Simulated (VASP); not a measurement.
# AcS in VASP: further runs

Aim: see how the results for AcS move with the level of theory and the settings. Levels: PBE, r2SCAN. Tasks: single point.

Program: VASP 6.6.1. These are calculated values, not measurements. Logs are shortened: lines on timing, memory, paths and dates and some standing lists are left out, and cuts for length are marked.

### Step 1. The cell of the first run

The structure is cubic, space group Pm-3m (No. 221). The conventional cell has a = 3.713 Å, b = 3.713 Å, c = 3.713 Å, α = 90.00°, β = 90.00°, γ = 90.00°. Ac (site symmetry m-3m) has 8 S at 3.22 Å and 6 Ac at 3.71 Å within 4.2 Å. S (site symmetry m-3m) has 8 Ac at 3.22 Å and 6 S at 3.71 Å within 4.2 Å.

### Step 2. Single point, PBE

INCAR

```
SYSTEM = AcS
PREC = Accurate
ENCUT = 520
EDIFF = 1E-6
ISMEAR = 0
SIGMA = 0.05
LREAL = .FALSE.
LASPH = .TRUE.
NELM = 100
ALGO = Normal
ISIF = 2
LWAVE = .FALSE.
LCHARG = .TRUE.
GGA = PE
LELF = .TRUE.
LVHAR = .TRUE.
NBANDS = 16
```

KPOINTS

```
regular mesh
0
G
  10 10 10
  0 0 0
```

POSCAR

```
AcS
1.0
    3.7126286216      0.0000000000      0.0000000000
    0.0000000000      3.7126286216      0.0000000000
    0.0000000000      0.0000000000      3.7126286216
Ac S
1 1
Direct
    0.0000000000      0.0000000000      0.0000000000
    0.5000000000      0.5000000000      0.5000000000
```

Potentials or basis: VASP PAW PBE potentials, release 64 (Ac, S).

Command:

```bash
$ cat potpaw_PBE.64/Ac/POTCAR potpaw_PBE.64/S/POTCAR > POTCAR
$ mpirun -np 1 vasp_std > vasp.out
```

OUTCAR:

```text
SYSTEM = AcS
   PREC = Accurate
   ENCUT = 520
   EDIFF = 1E-6
   ISMEAR = 0
   LREAL = .FALSE.
   LASPH = .TRUE.
   NELM = 100
   ISIF = 2
   GGA = PE

 ion  position               nearest neighbor table
   1  0.000  0.000  0.000-   2 3.22   2 3.22   2 3.22   2 3.22   2 3.22   2 3.22   2 3.22   2 3.22

   2  0.500  0.500  0.500-   1 3.22   1 3.22   1 3.22   1 3.22   1 3.22   1 3.22   1 3.22   1 3.22

  LATTYP: Found a simple cubic cell.
 ALAT       =     3.7126286216

  Lattice vectors:

 A1 = (   3.7126286216,   0.0000000000,   0.0000000000)
 A2 = (   0.0000000000,   3.7126286216,   0.0000000000)
 A3 = (   0.0000000000,   0.0000000000,   3.7126286216)

Analysis of symmetry for initial positions (statically):
=====================================================================
 Subroutine PRICEL returns:
 Original cell was already a primitive cell.

 Routine SETGRP: Setting up the symmetry group for a
 simple cubic supercell.

 Subroutine GETGRP returns: Found 48 space group operations
 (whereof 48 operations were pure point group operations)
 out of a pool of 48 trial point group operations.

The static configuration has the point symmetry O_h .

Analysis of symmetry for dynamics (positions and initial velocities):
=====================================================================
 Subroutine PRICEL returns:
 Original cell was already a primitive cell.

 Routine SETGRP: Setting up the symmetry group for a
 simple cubic supercell.

 Subroutine GETGRP returns: Found 48 space group operations
 (whereof 48 operations were pure point group operations)
 out of a pool of 48 trial point group operations.

The dynamic configuration has the point symmetry O_h .

 Subroutine INISYM returns: Found 48 space group operations
 (whereof 48 operations are pure point group operations),
 and found     1 'primitive' translations

----------------------------------------------------------------------------------------

                                     Primitive cell

  volume of cell :      51.1734

  direct lattice vectors                    reciprocal lattice vectors
     3.712628622  0.000000000  0.000000000     0.269350938  0.000000000  0.000000000
     0.000000000  3.712628622  0.000000000     0.000000000  0.269350938  0.000000000
     0.000000000  0.000000000  3.712628622     0.000000000  0.000000000  0.269350938

  length of vectors
     3.712628622  3.712628622  3.712628622     0.269350938  0.269350938  0.269350938

  position of ions in fractional coordinates (direct lattice)
     0.000000000  0.000000000  0.000000000
     0.500000000  0.500000000  0.500000000

[... 73 lines left out ...]
   LASPH  =      T    aspherical Exc in radial PAW
   ENCUT  =  520.0 eV  38.22 Ry    6.18 a.u.   6.90  6.90  6.90*2*pi/ulx,y,z
   NELM   =    100;   NELMIN=  2; NELMDL= -5     # of ELM steps
   EDIFF  = 0.1E-05   stopping-criterion for ELM
   LREAL  =      F    real-space projection
   EDIFFG = 0.1E-04   stopping-criterion for IOM
   NSW    =      0    number of steps for IOM
   IBRION =     -1    ionic relax: 0-MD 1-quasi-New 2-CG
   NFREE  =      0    steps in history (QN), initial steepest desc. (CG)
   ISIF   =      2    stress and relaxation
   ISYM   =      2    0-nonsym 1-usesym 2-fastsym
   POTIM  = 0.5000    time-step for ionic-motion
   TEBEG  =    0.0;   TEEND  =   0.0 temperature during run
   PSTRESS=    0.0 pullay stress
   NELECT =      17.0000    total number of electrons
   NUPDOWN=      -1.0000    fix difference up-down
   EMIN   =  10.00;   EMAX   =-10.00  energy-range for DOS
   EFERMI =   0.00;   METHOD = LEGACY
   ISMEAR =     0;   SIGMA  =   0.05  broadening in eV -4-tet -1-fermi 0-gaus
   EFERMI_NEDOS =   21; number of points for ismear=-14 and -15
   IALGO  =     38    algorithm
   IMIX   =      4    mixing-type and parameters
     AMIX     =   0.40;   BMIX     =  1.00
     AMIX_MAG =   1.60;   BMIX_MAG =  1.00
  volume/ion in A,a.u.               =      25.59       172.67
  Fermi-wavevector in a.u.,A,eV,Ry     =   1.133817  2.142603 17.490847  1.285541
  Thomas-Fermi vector in A             =   2.270520
   LORBIT       =      0    0 simple, 1 ext, 2 COOP (PROOUT), +10 PAW based schemes
   GGA     = PE    functional components
   LHFCALC =     F    Hartree Fock is set to
   AEXX    =    0.0000 exact exchange contribution
   IVDW    =     0    specifies the selected vdW correction
   LEPSILON=     F    determine dielectric tensor
   LRPA    =     F    only Hartree local field effects (RPA)
 non-spin polarized calculation
 Gauss-broadening in eV      SIGMA  =   0.05
  energy-cutoff  :      520.00
  volume of cell :       51.17
 maximum number of plane-waves:      1406
 NGX is ok and might be reduce to    28
   NGX = 13   NGY = 13   NGZ = 13

 number of electron      17.0000003 magnetization

 Free energy of the ion-electron system (eV)
  ---------------------------------------------------
  ext. energy  EPLUGINS =         0.00000000
  ---------------------------------------------------
  free energy    TOTEN  =       -11.54050326 eV

  energy without entropy =      -11.53770867  energy(sigma->0) =      -11.53910596

 E-fermi :   8.7391     XC(G=0): -10.5431

 val. band max:        8.7366289415   @ k =   0.5000   0.3000   0.1000
 cond. band min:       8.7423378966   @ k =   0.5000   0.2000   0.0000
 fundamental gap:      0.0057089551
 Fermi energy:         8.7390993842

 k-point     1 :       0.0000    0.0000    0.0000
  band No.  band energies     occupation
      1     -27.1796      2.00000
      2      -6.4864      2.00000
      3      -6.4864      2.00000
      4      -6.4864      2.00000
      5      -5.3891      2.00000
      6       5.9135      2.00000
[... 433 lines left out ...]
      3      -6.5719      2.00000
      4      -6.4903      2.00000
      5      -4.1427      2.00000
      6       3.5565      2.00000
[... 8 lines left out ...]
     15      13.0044      0.00000
     16      13.7280      0.00000

 [... further k-points ...]
[... 5 lines left out ...]
  --------------------------------------------------------------------------------------
  -------------------------------------------------------------------------------------
  Total       -0.0097716     -0.0097716     -0.0097716     -0.0000000      0.0000000     -0.0000000
  in kB       -0.3059362     -0.3059362     -0.3059362     -0.0000000      0.0000000     -0.0000000
  external PRESSURE =      -0.3059362 kB  Pullay stress =       0.0000000 kB

 VOLUME and BASIS-vectors are now :
 -----------------------------------------------------------------------------
  energy-cutoff  :      520.00
  volume of cell :       51.17
      direct lattice vectors                 reciprocal lattice vectors
     3.712628622  0.000000000  0.000000000     0.269350938  0.000000000  0.000000000
     0.000000000  3.712628622  0.000000000     0.000000000  0.269350938  0.000000000
     0.000000000  0.000000000  3.712628622     0.000000000  0.000000000  0.269350938

 POSITION                                       TOTAL-FORCE (eV/Angst)
 -----------------------------------------------------------------------------------
      0.00000      0.00000      0.00000         0.000000      0.000000      0.000000
      1.85631      1.85631      1.85631         0.000000      0.000000      0.000000
 -----------------------------------------------------------------------------------
    total drift:                               -0.000000      0.000000      0.000000

  FREE ENERGIE OF THE ION-ELECTRON SYSTEM (eV)
  ---------------------------------------------------
  free  energy   TOTEN  =       -11.5405032582 eV

  energy  without entropy=      -11.5377086656  energy(sigma->0) =      -11.53910596
```

OSZICAR:

```text
N       E                     dE             d eps       ncg     rms          rms(c)
DAV:   1     0.129358269176E+03    0.12936E+03   -0.64683E+03  1792   0.941E+02
DAV:   2     0.137932052356E+01   -0.12798E+03   -0.12168E+03  1896   0.225E+02
DAV:   3    -0.110856143296E+02   -0.12465E+02   -0.12012E+02  2872   0.739E+01
DAV:   4    -0.116997468323E+02   -0.61413E+00   -0.61259E+00  2944   0.160E+01
DAV:   5    -0.117132103387E+02   -0.13464E-01   -0.13461E-01  2784   0.176E+00    0.118E+01
DAV:   6    -0.115480239802E+02    0.16519E+00   -0.34904E-01  2464   0.310E+00    0.795E+00
DAV:   7    -0.115446599792E+02    0.33640E-02   -0.22348E-01  3200   0.262E+00    0.174E+00
DAV:   8    -0.115404053353E+02    0.42546E-02   -0.32297E-02  2456   0.968E-01    0.202E-01
DAV:   9    -0.115404601290E+02   -0.54794E-04   -0.26127E-03  2488   0.384E-01    0.127E-01
DAV:  10    -0.115405018484E+02   -0.41719E-04   -0.25467E-04  2512   0.983E-02    0.626E-02
DAV:  11    -0.115405058560E+02   -0.40076E-05   -0.93110E-05  3000   0.586E-02    0.264E-02
DAV:  12    -0.115405039281E+02    0.19279E-05   -0.59931E-06  2376   0.191E-02    0.179E-02
DAV:  13    -0.115405032582E+02    0.66983E-06   -0.44939E-06  2840   0.115E-02
   1 F= -.11540503E+02 E0= -.11539106E+02  d E =-.279459E-02
```

Run time: 24 s. Hardware: 1 thread of Intel Xeon Platinum 8488C (Sapphire Rapids), shared host; peak memory 0.2 GiB.

Results:

```
Free energy            : -11.5405 eV
Pressure               : 0.0 GPa
Band gap on the k mesh : zero (an odd number of electrons rules out a gap without spin polarisation)
```

Caveat: spin-orbit coupling is left out, which moves the levels of the heavy elements; an odd number of electrons without spin polarisation forces a metal; a magnetic or distorted state may lie lower.

### Step 3. Single point, PBE

This run uses another cell than the first one, of 25.42 Å³/atom.

INCAR

```
PREC = Accurate
ENCUT = 520
EDIFF = 1E-7
ISMEAR = 0
SIGMA = 0.05
LREAL = F
LASPH = T
NELM = 100
ALGO = Fast
ISIF = 2
LWAVE = F
LCHARG = F
GGA = PE
NBANDS = 16
```

KPOINTS

```
Automatic mesh
0
Gamma
  10 10 10
```

POSCAR

```
AcS
1.0
    3.7043940978      0.0000000000      0.0000000000
    0.0000000000      3.7043940978      0.0000000000
    0.0000000000      0.0000000000      3.7043940978
Ac S
1 1
Direct
    0.0000000000      0.0000000000      0.0000000000
    0.5000000000      0.5000000000      0.5000000000
```

Potentials or basis: VASP PAW PBE potentials, release 64 (Ac, S).

Command:

```bash
$ cat potpaw_PBE.64/Ac/POTCAR potpaw_PBE.64/S/POTCAR > POTCAR
$ mpirun -np 1 vasp_std > vasp.out
```

It took 47 s on 1 thread of Intel Xeon Platinum 8488C (Sapphire Rapids), shared host; peak memory 0.2 GiB.

Results (log left out):

```yaml
Free_energy: -11.5400 eV
Pressure: 0.4 GPa
Band_gap_on_the_k_mesh: zero (an odd number of electrons rules out a gap without spin polarisation)
```

Levels at points of the mesh, in eV from the Fermi level:
```csv
k point,band 6,band 7,band 8,band 9,band 10,band 11,band 12,band 13
"(0.00, 0.00, 0.00)",-2.83,-2.83,-2.83,-1.70,-1.70,0.80,4.15,4.15
"(0.50, 0.00, 0.00)",-6.28,-3.59,-3.59,-0.50,1.69,3.62,3.89,3.90
"(0.50, 0.50, 0.00)",-4.07,-4.07,-2.93,-1.07,0.87,1.84,1.84,3.88
"(0.50, 0.50, 0.50)",-5.97,-5.97,-5.97,4.17,4.17,4.17,5.14,5.49
```

Caveat: spin-orbit coupling is left out, which moves the levels of the heavy elements; an odd number of electrons without spin polarisation forces a metal; a magnetic or distorted state may lie lower.

### Step 4. Single point, PBE

INCAR

```
SYSTEM = AcS
  PREC = Accurate
  ENCUT = 520
  EDIFF = 1E-6
  ISMEAR = 0
  SIGMA = 0.05
  LREAL = .False.
  LASPH = .True.
  NELM = 100
  ALGO = Fast
  ISIF = 2
  LWAVE = .False.
  LCHARG = .False.
  GGA = PE
  NBANDS = 16
```

KPOINTS

```
Automatic mesh
0
Gamma
  10 10 10
  0 0 0
```

POSCAR

```
AcS
1.0
    3.7126286216      0.0000000000      0.0000000000
    0.0000000000      3.7126286216      0.0556894293
    0.0000000000      0.0556894293      3.7126286216
Ac S
1 1
Direct
    0.0000000000      0.0000000000      0.0000000000
    0.5000000000      0.5000000000      0.5000000000
```

Command:

```bash
$ cat potpaw_PBE.64/Ac/POTCAR potpaw_PBE.64/S/POTCAR > POTCAR
$ mpirun -np 1 vasp_std > vasp.out
```

Run time: 1.8 min. Hardware: 1 thread of Intel Xeon Platinum 8488C (Sapphire Rapids), shared host; peak memory 0.3 GiB.

The run converged. Its results:

```
Free energy            : -11.5374 eV
Pressure               : 0.0 GPa
Band gap on the k mesh : zero (an odd number of electrons rules out a gap without spin polarisation)
```

Stress tensor (GPa, compression positive):
```
 0.06  0.00  0.00
 0.00  0.02 -0.66
 0.00 -0.66  0.02
```

Levels at points of the mesh, in eV from the Fermi level:
```
           k point  band 6  band 7  band 8  band 9  band 10  band 11
(0.00, 0.00, 0.00)   -2.84   -2.82   -2.81   -1.68    -1.67     0.74
(0.50, 0.00, 0.00)   -6.25   -3.70   -3.43   -0.48     1.72     3.62
(0.00, 0.50, 0.00)   -6.25   -3.58   -3.57   -0.47     1.71     3.62
(0.50, 0.50, 0.00)   -4.06   -4.06   -2.91   -1.07     0.84     1.85
(0.00, 0.50, 0.50)   -4.11   -4.01   -2.91   -1.06     0.87     1.82
(0.50, 0.50, 0.50)   -5.93   -5.93   -5.92    4.13     4.15     4.16
```

Caveat: spin-orbit coupling is left out, which moves the levels of the heavy elements; an odd number of electrons without spin polarisation forces a metal; a magnetic or distorted state may lie lower.

### Step 5. Single point, r2SCAN

POSCAR

```
AcS
1.0
    3.7126286216      0.0000000000      0.0000000000
    0.0000000000      3.7126286216      0.0000000000
    0.0000000000      0.0000000000      3.7126286216
Ac S
1 1
Direct
    0.0000000000      0.0000000000      0.0000000000
    0.5000000000      0.5000000000      0.5000000000
```

INCAR.step1

```
SYSTEM = AcS
ALGO     = Normal         ! electronic algorithm
EDIFF    = 1E-4           ! SCF threshold, eV
ENCUT    = 520            ! plane-wave cutoff, eV
GGA      = PE             ! functional
ISMEAR   = 0              ! smearing method
LASPH    = .True.         ! aspherical terms in the spheres
LCHARG   = .False.        ! write CHGCAR
LREAL    = .False.        ! projectors in reciprocal space
LWAVE    = .True.         ! write WAVECAR
NBANDS   = 16             ! bands
NELM     = 100            ! most SCF steps
PREC     = Accurate       ! precision mode
SIGMA    = 0.05           ! smearing width, eV
```

INCAR.step2

```
SYSTEM = AcS
ALGO     = Normal         ! electronic algorithm
EDIFF    = 1E-6           ! SCF threshold, eV
ENCUT    = 520            ! plane-wave cutoff, eV
ISIF     = 2              ! what is computed and relaxed
ISMEAR   = 0              ! smearing method
ISTART   = 1            
LASPH    = .True.         ! aspherical terms in the spheres
LCHARG   = .False.        ! write CHGCAR
LMIXTAU  = .True.       
LREAL    = .False.        ! projectors in reciprocal space
LWAVE    = .False.        ! write WAVECAR
METAGGA  = R2SCAN         ! meta-GGA
NBANDS   = 16             ! bands
NELM     = 100            ! most SCF steps
PREC     = Accurate       ! precision mode
SIGMA    = 0.05           ! smearing width, eV
```

KPOINTS

```
k-points
0
Gamma
  10 10 10
  0 0 0
```

Command:

```bash
$ cat potpaw_PBE.64/Ac/POTCAR potpaw_PBE.64/S/POTCAR > POTCAR
$ cp INCAR.step1 INCAR
$ mpirun -np 1 vasp_std > vasp.out
$ cp INCAR.step2 INCAR
$ mpirun -np 1 vasp_std > vasp.out
```

Wall time 93 s (1 thread of Intel Xeon Platinum 8488C (Sapphire Rapids), shared host); peak memory 0.21 GiB.

It converged, with:

```yaml
Free_energy: -80.5209 eV
Pressure: 0.2 GPa
Band_gap_on_the_k_mesh: zero (an odd number of electrons rules out a gap without spin polarisation)
```

Levels at points of the mesh, in eV from the Fermi level:
```tsv
k point	band 5	band 6	band 7	band 8	band 9	band 10	band 11	band 12	band 13	band 14
(0.00, 0.00, 0.00)	-14.94	-3.18	-3.18	-3.18	-1.73	-1.73	1.25	4.44	4.44	4.44
(0.50, 0.00, 0.00)	-13.24	-6.58	-3.93	-3.93	-0.53	1.89	3.81	4.02	4.14	4.14
(0.50, 0.50, 0.00)	-14.36	-4.45	-4.45	-3.28	-1.00	1.10	1.97	1.97	4.08	4.08
(0.50, 0.50, 0.50)	-13.87	-6.31	-6.31	-6.31	4.37	4.37	4.37	5.45	5.78	5.78
```

Caveat: the PAW data sets were made with another functional, which shifts forces and pressure a little; spin-orbit coupling is left out, which moves the levels of the heavy elements; an odd number of electrons without spin polarisation forces a metal; a magnetic or distorted state may lie lower.

### Step 6. The runs side by side

| level | cell | gap on the mesh (eV) | pressure (GPa) |
| --- | --- | --- | --- |
| PBE | a = 3.713 Å, 2 atoms | none | 0.0 |
| PBE | a = 3.704 Å, 2 atoms | none | 0.4 |
| PBE | a = 3.713 Å, angles 88.3, 90.0, 90.0°, 2 atoms | none | 0.0 |
| r2SCAN | a = 3.713 Å, 2 atoms | none | 0.2 |

Alike in all rows: task single point; potentials or basis VASP PAW PBE potentials, release 64 (Ac, S); no spin polarisation; k mesh 10 × 10 × 10; cutoff (eV) 520; smearing gaussian 0.05 eV.

Caveats: spin-orbit coupling is left out, which moves the levels of the heavy elements; an odd number of electrons without spin polarisation forces a metal; a magnetic or distorted state may lie lower; the PAW data sets were made with another functional, which shifts forces and pressure a little (at least some runs).

Total energies depend on the potentials used, so only differences within one code and one set of settings carry meaning.
